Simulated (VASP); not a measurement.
Here is a VASP 6.6.1 calculation.

Contents of INCAR:

```
PREC     = Accurate       # precision mode
ENCUT    = 520            # plane-wave cutoff, eV
EDIFF    = 1E-6           # SCF threshold, eV
ISMEAR   = 0              # smearing method
SIGMA    = 0.1            # smearing width, eV
LREAL    = F              # projectors in reciprocal space
LASPH    = T              # aspherical terms in the spheres
NELM     = 100            # most SCF steps
ALGO     = Normal         # electronic algorithm
ISIF     = 2              # what is computed and relaxed
LWAVE    = F              # write WAVECAR
LCHARG   = F              # write CHGCAR
LDIPOL   = T            
IDIPOL   = 3            
DIPOL    = 0.5 0.5 0.500
GGA      = PE             # functional
IBRION   = 2              # ionic algorithm
NSW      = 80             # ionic steps
EDIFFG   = -0.02          # ionic threshold
```

File KPOINTS:

```
Automatic mesh
0
Gamma
  12 12 1
```

POSCAR

```
Ag
1.0
    2.9327241206      0.0000000000      0.0000000000
   -1.4663620603      2.5398135908      0.0000000000
    0.0000000000      0.0000000000     24.5782368693
Ag
5
Direct
    0.6666666667      0.3333333333      0.3051480072
    0.3333333333      0.6666666667      0.4025740036
    0.0000000000      0.0000000000      0.5000000000
    0.6666666667      0.3333333333      0.5974259964
    0.3333333333      0.6666666667      0.6948519928
```

Potentials or basis: VASP PAW PBE potentials, release 64 (Ag).

Run with:

```sh
$ cat potpaw_PBE.64/Ag/POTCAR > POTCAR
$ mpirun -np 1 vasp_std > vasp.out
```

Task: Estimate the energy gained by relaxing.

Result: 0.3 meV/atom.

Task: Predict the band gap on the k mesh.

Result: Zero (an odd number of electrons rules out a gap without spin polarisation).

Forces on the atoms (eV/Å):
```
Ag   0.000  0.000  0.017
Ag   0.000  0.000  0.002
Ag   0.000  0.000  0.000
Ag   0.000  0.000 -0.002
Ag   0.000  0.000 -0.017
```

The PBE relaxation behind this (5 atoms in its input) took 9.2 min on one MPI rank of Intel Xeon (Emerald Rapids). The host was shared with other jobs, which can slow a run.
